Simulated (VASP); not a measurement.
# Al2Cu (P-1) in VASP: single point with LDA

Aim: the single point of Al2Cu with LDA.

All numbers are computed with VASP 6.6.1; they aren't measurements. Logs are shortened: lines on timing, memory, paths and dates and some standing lists are left out, and cuts for length are marked.

### 1 The cell of the first run

The typed cell holds 6 atoms: a = 4.829 Å, b = 4.829 Å, c = 4.829 Å, α = 104.20°, β = 104.20°, γ = 120.63°.

### 2 Single point, LDA (atoms displaced along several vibrational modes)

File INCAR:

```
ALGO = Fast
EDIFF = 1E-7
ENCUT = 520
ISIF = 2
ISMEAR = 0
LASPH = T
LCHARG = F
LREAL = F
LWAVE = F
NBANDS = 26
NELM = 60
PREC = Accurate
SIGMA = 0.15
```

File KPOINTS:

```
k-points
0
Gamma
  10 10 10
```

File POSCAR:

```
Al2Cu
1.0
   -2.9667541119      2.9667541119      2.3917784768
    2.9667541119     -2.9667541119      2.3917784768
    2.9667541119      2.9667541119     -2.3917784768
Al Cu
4 2
Direct
    0.1631281370      0.6631281370      0.8191077933
    0.6667014678      0.8475936745      0.5000000000
    0.8368718630      0.3368718630      0.1808922067
    0.3332985322      0.1524063255      0.5000000000
    0.7457535827      0.7372585864     -0.0169878309
    0.2542464173      0.2627414136      0.0169878309
```

Potentials or basis: VASP PAW LDA potentials, release 64 (Al, Cu).

On the command line:

```bash
$ cat potpaw_LDA.64/Al/POTCAR potpaw_LDA.64/Cu/POTCAR > POTCAR
$ mpirun -np 1 vasp_std > vasp.out
```

OUTCAR:

```text
EDIFF = 1E-7
   ENCUT = 520
   ISIF = 2
   ISMEAR = 0
   LASPH = T
   LREAL = F
   NELM = 60
   PREC = Accurate

 ion  position               nearest neighbor table
   1  0.163  0.663  0.819-   5 2.49   6 2.53   5 2.53   6 2.57   3 2.68   3 2.80   3 2.86   4 3.01
                             2 3.04   2 3.06   4 3.09   2 3.15   2 3.15   4 3.16   4 3.16
   2  0.667  0.848  0.500-   6 2.48   5 2.50   6 2.56   5 2.59   4 2.68   4 2.78   4 2.89   3 3.01
                             1 3.04   1 3.06   3 3.09   1 3.15   1 3.15   3 3.16   3 3.16
   3  0.837  0.337  0.181-   6 2.49   5 2.53   6 2.53   5 2.57   1 2.68   1 2.80   1 2.86   2 3.01
                             4 3.04   4 3.06   2 3.09   4 3.15   4 3.15   2 3.16   2 3.16
   4  0.333  0.152  0.500-   5 2.48   6 2.50   5 2.56   6 2.59   2 2.68   2 2.78   2 2.89   1 3.01
                             3 3.04   3 3.06   1 3.09   3 3.15   3 3.15   1 3.16   1 3.16
   5  0.746  0.737  0.983-   6 2.40   6 2.40   4 2.48   1 2.49   2 2.50   3 2.53   1 2.53   4 2.56
                             3 2.57   2 2.59
   6  0.254  0.263  0.017-   5 2.40   5 2.40   2 2.48   3 2.49   4 2.50   1 2.53   3 2.53   2 2.56
                             1 2.57   4 2.59

  LATTYP: Found a body centered tetragonal cell.
 ALAT       =     5.9335082238
 C/A-ratio  =     0.8061937008

  Lattice vectors:

 A1 = (  -2.9667541119,   2.9667541119,   2.3917784768)
 A2 = (   2.9667541119,  -2.9667541119,   2.3917784768)
 A3 = (   2.9667541119,   2.9667541119,  -2.3917784768)

Analysis of symmetry for initial positions (statically):
=====================================================================
 Subroutine PRICEL returns:
 Original cell was already a primitive cell.

 Routine SETGRP: Setting up the symmetry group for a
 body centered tetragonal supercell.

 Subroutine GETGRP returns: Found  2 space group operations
 (whereof  2 operations were pure point group operations)
 out of a pool of 16 trial point group operations.

The static configuration has the point symmetry S_2 .

Analysis of symmetry for dynamics (positions and initial velocities):
=====================================================================
 Subroutine PRICEL returns:
 Original cell was already a primitive cell.

 Routine SETGRP: Setting up the symmetry group for a
 body centered tetragonal supercell.

 Subroutine GETGRP returns: Found  2 space group operations
 (whereof  2 operations were pure point group operations)
 out of a pool of 16 trial point group operations.

The dynamic configuration has the point symmetry S_2 .

 Subroutine INISYM returns: Found  2 space group operations
 (whereof  2 operations are pure point group operations),
 and found     1 'primitive' translations

----------------------------------------------------------------------------------------

                                     Primitive cell

  volume of cell :      84.2062

  direct lattice vectors                    reciprocal lattice vectors
    -2.966754112  2.966754112  2.391778477     0.000000000  0.168534358  0.209049460
     2.966754112 -2.966754112  2.391778477     0.168534358  0.000000000  0.209049460
     2.966754112  2.966754112 -2.391778477     0.168534358  0.168534358  0.000000000

  length of vectors
     4.829478668  4.829478668  4.829478668     0.268524686  0.268524686  0.238343575

  position of ions in fractional coordinates (direct lattice)
     0.163128137  0.663128137  0.819107793
     0.666701468  0.847593674  0.500000000
     0.836871863  0.336871863  0.180892207
     0.333298532  0.152406326  0.500000000
     0.745753583  0.737258586  0.983012169
     0.254246417  0.262741414  0.016987831

  ion indices of the primitive-cell ions
   primitive index   ion index
                 1           1
                 2           2
                 3           3
                 4           4
                 5           5
                 6           6

----------------------------------------------------------------------------------------

 KPOINTS: k-points

Automatic generation of k-mesh.
 Grid dimensions read from file:
 generate k-points for:   10   10   10

 Generating k-lattice:

  Cartesian coordinates                     Fractional coordinates (reciprocal lattice)
     0.000000000  0.016853436  0.020904946     0.100000000  0.000000000  0.000000000
     0.016853436  0.000000000  0.020904946     0.000000000  0.100000000  0.000000000
     0.016853436  0.016853436  0.000000000     0.000000000  0.000000000  0.100000000

  Length of vectors
     0.026852469  0.026852469  0.023834358

  Shift w.r.t. Gamma in fractional coordinates (k-lattice)
     0.000000000  0.000000000  0.000000000

 Subroutine IBZKPT returns following result:
 ===========================================

 Found    504 irreducible k-points:

 Following reciprocal coordinates:
            Coordinates               Weight
  0.000000  0.000000  0.000000      1.000000
  0.100000  0.000000  0.000000      2.000000
  0.100000  0.000000 -0.100000      2.000000
  0.000000  0.100000 -0.100000      2.000000
  0.000000  0.100000  0.000000      2.000000
  0.200000  0.000000  0.000000      2.000000
[... 16 lines left out ...]
  0.200000  0.000000 -0.100000      2.000000
  0.100000  0.100000 -0.200000      2.000000
 [... further k-points ...]
   k-points           NKPTS =    504   k-points in BZ     NKDIM =    504   number of bands    NBANDS=     26
   number of dos      NEDOS =    301   number of ions     NIONS =      6
   total plane-waves  NPLWV =  46656
   dimension x,y,z NGX =    36 NGY =   36 NGZ =   36
   dimension x,y,z NGXF=    72 NGYF=   72 NGZF=   72
   ions per type =               4   2
   NGX,Y,Z   is equivalent  to a cutoff of  12.39, 12.39, 12.39 a.u.
   NGXF,Y,Z  is equivalent  to a cutoff of  24.78, 24.78, 24.78 a.u.
 SYSTEM =  unknown system
   PREC   = accura    normal or accurate (medium, high low for compatibility)
   ISTART =      0    job   : 0-new  1-cont  2-samecut
   ICHARG =      2    charge: 1-file 2-atom 10-const
   ISPIN  =      1    spin polarized calculation?
   LNONCOLLINEAR =      F non collinear calculations
   LSORBIT =      F    spin-orbit coupling
   LASPH  =      T    aspherical Exc in radial PAW
   ENCUT  =  520.0 eV  38.22 Ry    6.18 a.u.   8.98  8.98  8.98*2*pi/ulx,y,z
   NELM   =     60;   NELMIN=  2; NELMDL= -5     # of ELM steps
   EDIFF  = 0.1E-06   stopping-criterion for ELM
   LREAL  =      F    real-space projection
   EDIFFG = 0.1E-05   stopping-criterion for IOM
   NSW    =      0    number of steps for IOM
   IBRION =     -1    ionic relax: 0-MD 1-quasi-New 2-CG
   NFREE  =      0    steps in history (QN), initial steepest desc. (CG)
   ISIF   =      2    stress and relaxation
   ISYM   =      2    0-nonsym 1-usesym 2-fastsym
   POTIM  = 0.5000    time-step for ionic-motion
   TEBEG  =    0.0;   TEEND  =   0.0 temperature during run
   PSTRESS=    0.0 pullay stress
   NELECT =      34.0000    total number of electrons
   NUPDOWN=      -1.0000    fix difference up-down
   EMIN   =  10.00;   EMAX   =-10.00  energy-range for DOS
   EFERMI =   0.00;   METHOD = LEGACY
   ISMEAR =     0;   SIGMA  =   0.15  broadening in eV -4-tet -1-fermi 0-gaus
   EFERMI_NEDOS =   21; number of points for ismear=-14 and -15
   IALGO  =     68    algorithm
   IMIX   =      4    mixing-type and parameters
     AMIX     =   0.40;   BMIX     =  1.00
     AMIX_MAG =   1.60;   BMIX_MAG =  1.00
  volume/ion in A,a.u.               =      14.03        94.71
  Fermi-wavevector in a.u.,A,eV,Ry     =   1.210003  2.286574 19.920389  1.464107
  Thomas-Fermi vector in A             =   2.345563
   LORBIT       =      0    0 simple, 1 ext, 2 COOP (PROOUT), +10 PAW based schemes
   GGA     = CA    functional components
   LHFCALC =     F    Hartree Fock is set to
   AEXX    =    0.0000 exact exchange contribution
   IVDW    =     0    specifies the selected vdW correction
   LEPSILON=     F    determine dielectric tensor
   LRPA    =     F    only Hartree local field effects (RPA)
 non-spin polarized calculation
 RMM-DIIS sequential band-by-band and
 Gauss-broadening in eV      SIGMA  =   0.15
  energy-cutoff  :      520.00
  volume of cell :       84.21
 maximum number of plane-waves:      2289
   NGX = 17   NGY = 17   NGZ = 17

 number of electron      34.0000001 magnetization

 Free energy of the ion-electron system (eV)
  ---------------------------------------------------
  ext. energy  EPLUGINS =         0.00000000
  ---------------------------------------------------
  free energy    TOTEN  =       -27.26258695 eV

  energy without entropy =      -27.24259289  energy(sigma->0) =      -27.25258992

 E-fermi :   8.4315     XC(G=0): -11.3157

 val. band max:        8.4252544585   @ k =  -0.3000  -0.2000  -0.3000
 cond. band min:       8.4322487895   @ k =   0.4000  -0.2000  -0.3000
 fundamental gap:      0.0069943310
 Fermi energy:         8.4314643602

 k-point     1 :       0.0000    0.0000    0.0000
  band No.  band energies     occupation
      1      -2.7131      2.00000
      2       2.7981      2.00000
      3       2.9728      2.00000
      4       2.9864      2.00000
      5       3.0032      2.00000
      6       3.9413      2.00000
[... 18 lines left out ...]
     25      13.9260      0.00000
     26      14.5148      0.00000

 k-point     2 :       0.1000    0.0000    0.0000
  band No.  band energies     occupation
      1      -2.6044      2.00000
      2       2.7915      2.00000
      3       2.9540      2.00000
      4       2.9628      2.00000
      5       3.0536      2.00000
      6       3.9252      2.00000
[... 18 lines left out ...]
     25      14.0463      0.00000
[... 608 lines left out ...]
     25      13.2727      0.00000
     26      15.9963      0.00000

 k-point    24 :       0.1000    0.1000   -0.2000
  band No.  band energies     occupation
      1      -2.3645      2.00000
      2       2.8019      2.00000
      3       2.8634      2.00000
      4       2.9405      2.00000
      5       3.1810      2.00000
      6       3.8476      2.00000
[... 18 lines left out ...]
     25      13.2387      0.00000
     26      15.9552      0.00000

 [... further k-points ...]

------------------------ aborting loop because EDIFF is reached ----------------------------------------

  FORCE on cell =-STRESS in cart. coord.  units (eV):
  Direction    XX          YY          ZZ          XY          YZ          ZX
  --------------------------------------------------------------------------------------
  -------------------------------------------------------------------------------------
  Total        0.3278769      0.2449425      0.1757373      0.0186612      0.3758718     -0.1217625
  in kB        6.2384595      4.6604807      3.3437245      0.3550638      7.1516499     -2.3167548
  external PRESSURE =       4.7475549 kB  Pullay stress =       0.0000000 kB

 VOLUME and BASIS-vectors are now :
 -----------------------------------------------------------------------------
  energy-cutoff  :      520.00
  volume of cell :       84.21
      direct lattice vectors                 reciprocal lattice vectors
    -2.966754112  2.966754112  2.391778477     0.000000000  0.168534358  0.209049460
     2.966754112 -2.966754112  2.391778477     0.168534358  0.000000000  0.209049460
     2.966754112  2.966754112 -2.391778477     0.168534358  0.168534358  0.000000000

 POSITION                                       TOTAL-FORCE (eV/Angst)
 -----------------------------------------------------------------------------------
      3.91347      0.94671      0.01710        -0.012760      0.009735     -0.034790
      2.02004      0.94671      2.42597         0.024752     -0.002188     -0.069349
     -0.94671      2.02004      2.37468         0.012760     -0.009735      0.034790
      0.94671      2.02004     -0.03419        -0.024752      0.002188      0.069349
      2.89115      2.94156      1.19589         0.392740      0.131673      0.000054
      0.07560      0.02520      1.19589        -0.392740     -0.131673     -0.000054
 -----------------------------------------------------------------------------------
    total drift:                                0.000000     -0.000000      0.000000

  FREE ENERGIE OF THE ION-ELECTRON SYSTEM (eV)
  ---------------------------------------------------
  free  energy   TOTEN  =       -27.2625869485 eV

  energy  without entropy=      -27.2425928925  energy(sigma->0) =      -27.25258992
```

Wall time 9.7 min (1 thread of Intel Xeon 6975P-C (Granite Rapids), shared host); peak memory 0.88 GiB.

What came out:

```
Free energy            : -27.2626 eV
Pressure               : 0.5 GPa
Largest force          : 0.414 eV/Å
Band gap on the k mesh : zero (bands 17 and 18 overlap by 4.48 eV)
```

Forces on the atoms (eV/Å):
```
Al  -0.013  0.010 -0.035
Al   0.025 -0.002 -0.069
Al   0.013 -0.010  0.035
Al  -0.025  0.002  0.069
Cu   0.393  0.132  0.000
Cu  -0.393 -0.132  0.000
```

Stress tensor (GPa, compression positive):
```
 0.62  0.04 -0.23
 0.04  0.47  0.72
-0.23  0.72  0.33
```

Levels at points of the mesh, in eV from the Fermi level:
| k point | band 14 | band 15 | band 16 | band 17 | band 18 | band 19 | band 20 | band 21 |
| --- | --- | --- | --- | --- | --- | --- | --- | --- |
| (0.00, 0.00, 0.00) | -2.01 | -1.46 | -1.30 | -1.29 | -0.86 | -0.20 | 0.07 | 1.58 |
| (0.50, 0.00, 0.00) | -3.21 | -2.73 | -2.71 | 0.21 | 0.30 | 4.08 | 4.19 | 4.44 |
| (0.50, 0.00, 0.50) | -3.20 | -2.75 | -2.70 | 0.10 | 0.39 | 4.02 | 4.27 | 4.33 |
| (0.00, 0.50, 0.50) | -3.24 | -2.73 | -2.71 | 0.19 | 0.29 | 4.11 | 4.22 | 4.41 |
| (0.00, 0.50, 0.00) | -3.21 | -2.75 | -2.70 | 0.09 | 0.39 | 4.03 | 4.25 | 4.34 |
| (0.50, 0.50, 0.00) | -2.91 | -1.52 | -1.31 | -0.89 | -0.72 | 0.85 | 1.31 | 4.74 |
| (0.00, 0.00, 0.50) | -2.91 | -1.53 | -1.32 | -0.90 | -0.72 | 0.86 | 1.33 | 4.76 |
| (0.50, 0.50, 0.50) | -3.48 | -3.46 | -1.94 | 2.66 | 2.99 | 3.00 | 3.41 | 4.29 |

Caveat: the cell differs from its parent crystal (atoms displaced along several vibrational modes).
